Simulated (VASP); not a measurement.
Write the native input for VASP 6.6.1 that does the following.

| Quantity | Value |
| --- | --- |
| Task | single point |
| Functional | r2SCAN |
| Potentials or basis | VASP PAW PBE potentials, release 64 (N, B, As) |
| Cutoff | 660 eV |
| k mesh | 12 × 12 × 12 |
| Occupations | fermi-dirac, width 0.02 eV |
| Spin | no spin polarisation |
| Dipole correction | no |
| Further INCAR settings | ALGO = Normal; EDIFF = 1e-06; NBANDS = 21 |

Crystal: B3AsN2.

```xyz
6
Lattice="-1.4210 1.4210 6.0670 1.4210 -1.4210 6.0670 1.4210 1.4210 -6.0670" Properties=species:S:1:pos:R:3 pbc="T T T"
N     0.0000    0.0000    2.1849
N     0.0000    0.0000    9.9490
B     0.0000    1.4210    3.0335
B     1.4210    0.0000    4.7358
B     1.4210    0.0000    1.3312
As    0.0000    0.0000    6.0670
```

One way to write it, as run:

POSCAR

```
B3AsN2
1.0
   -1.4210405180      1.4210405180      6.0669856882
    1.4210405180     -1.4210405180      6.0669856882
    1.4210405180      1.4210405180     -6.0669856882
N B As
2 3 1
Direct
    0.1800670328      0.1800670328      0.0000000000
    0.8199329672      0.8199329672      0.0000000000
    0.7500000000      0.2500000000      0.5000000000
    0.3902944863      0.8902944863      0.5000000000
    0.1097055137      0.6097055137      0.5000000000
    0.5000000000      0.5000000000      0.0000000000
```

INCAR.step1

```
SYSTEM = B3AsN2
PREC = Accurate
ENCUT = 660
ISMEAR = -1
SIGMA = 0.02
LREAL = .False.
LASPH = .True.
NELM = 120
NBANDS = 21
GGA = PE
ALGO = Normal
EDIFF = 1E-5
LWAVE = .True.
LCHARG = .False.
GGA_COMPAT = .False.
```

INCAR.step2

```
SYSTEM = B3AsN2
PREC = Accurate
ENCUT = 660
EDIFF = 1E-6
ISMEAR = -1
SIGMA = 0.02
LREAL = .False.
LASPH = .True.
NELM = 120
ALGO = Normal
ISIF = 2
LWAVE = .False.
LCHARG = .True.
METAGGA = R2SCAN
LMIXTAU = .True.
LELF = .True.
LVHAR = .True.
NBANDS = 21
ISTART = 1
GGA_COMPAT = .False.
```

KPOINTS

```
Automatic mesh
0
Gamma
  12 12 12
  0 0 0
```

Potentials or basis: VASP PAW PBE potentials, release 64 (N, B, As).

Command:

```bash
$ cat potpaw_PBE.64/N/POTCAR potpaw_PBE.64/B/POTCAR potpaw_PBE.64/As/POTCAR > POTCAR
$ cp INCAR.step1 INCAR
$ mpirun -np 1 vasp_std > vasp.out
$ cp INCAR.step2 INCAR
$ mpirun -np 1 vasp_std > vasp.out
```

Results of the run:

```
Pressure               : 1.0 GPa
Largest force          : 0.083 eV/Å
Band gap on the k mesh : 1.19 eV (least direct gap 1.42 eV)
```

Caveat: the PAW data sets were made with another functional, which shifts forces and pressure a little.

Wall time 61 min on 1 thread of Intel Xeon 8259CL (shared host), peak memory 0.61 GiB.
